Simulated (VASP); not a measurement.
A run of VASP 6.6.1 is set up as follows.

File POSCAR:

```
Hf2Pd2Se2Br2O3
1.0
    3.7261300000      0.0000000000      0.0000000000
   -1.8630600000      3.2269200000      0.0000000000
    0.0000000000      0.0000000000     17.0086700000
Hf Pd Se Br O
2 2 2 2 3
Direct
    0.6666700000      0.3333300000      0.9338500000
    0.3333300000      0.6666700000      0.0661500000
    0.0000000000      0.0000000000      0.3029800000
    0.0000000000      0.0000000000      0.6970200000
    0.3333300000      0.6666700000      0.2264900000
    0.6666700000      0.3333300000      0.7735100000
    0.6666700000      0.3333300000      0.3986200000
    0.3333300000      0.6666700000      0.6013800000
    0.3333300000      0.6666700000      0.9268900000
    0.6666700000      0.3333300000      0.0731100000
    0.0000000000      0.0000000000      0.0000000000
```

INCAR.step1

```
  ALGO = Normal
  EDIFF = 1E-5
  EDIFFG = -0.005
  ENCUT = 660
  GGA = PE
  GGA_COMPAT = False
  IBRION = 2
  ISIF = 3
  ISMEAR = -1
  KPAR = 4
  LASPH = True
  LCHARG = False
  LREAL = False
  LWAVE = True
  NELM = 120
  NELMIN = 4
  NSW = 100
  PREC = Accurate
  SIGMA = 0.05
```

File INCAR.step2:

```
  ALGO = Normal
  EDIFF = 1E-7
  EDIFFG = -0.01
  ENCUT = 660
  GGA_COMPAT = False
  IBRION = 2
  ISIF = 3
  ISMEAR = -1
  ISTART = 1
  KPAR = 4
  LASPH = True
  LCHARG = False
  LMIXTAU = True
  LREAL = False
  LWAVE = False
  METAGGA = R2SCAN
  NELM = 120
  NELMIN = 4
  NSW = 60
  PREC = Accurate
  SIGMA = 0.05
```

The input KPOINTS:

```
k-points
0
Gamma
  6 6 2
```

Potentials or basis: VASP PAW PBE potentials, release 64 (Hf_pv, Pd, Se, Br, O).

Launch:

```sh
$ cat potpaw_PBE.64/Hf_pv/POTCAR potpaw_PBE.64/Pd/POTCAR potpaw_PBE.64/Se/POTCAR potpaw_PBE.64/Br/POTCAR potpaw_PBE.64/O/POTCAR > POTCAR
$ cp INCAR.step1 INCAR
$ mpirun -np 4 vasp_std > vasp.out
$ cp INCAR.step2 INCAR
$ mpirun -np 4 vasp_std > vasp.out
```

(1) Estimate the relaxed cell.

(2) Predict the band gap on the k mesh.

Answers

(1) a = 3.684 Å, b = 3.684 Å, c = 16.584 Å, α = 90.00°, β = 90.00°, γ = 120.00°.

(2) zero (bands 42 and 43 overlap by 0.60 eV).

Caveat: spin-orbit coupling is left out, which moves the levels of the heavy elements.

Timing: the r2SCAN cell relaxation behind this (11 atoms in its input) took 2.9 h of wall time on 4 MPI ranks of AMD EPYC 7R13 (Zen 3). The host was shared with other jobs.
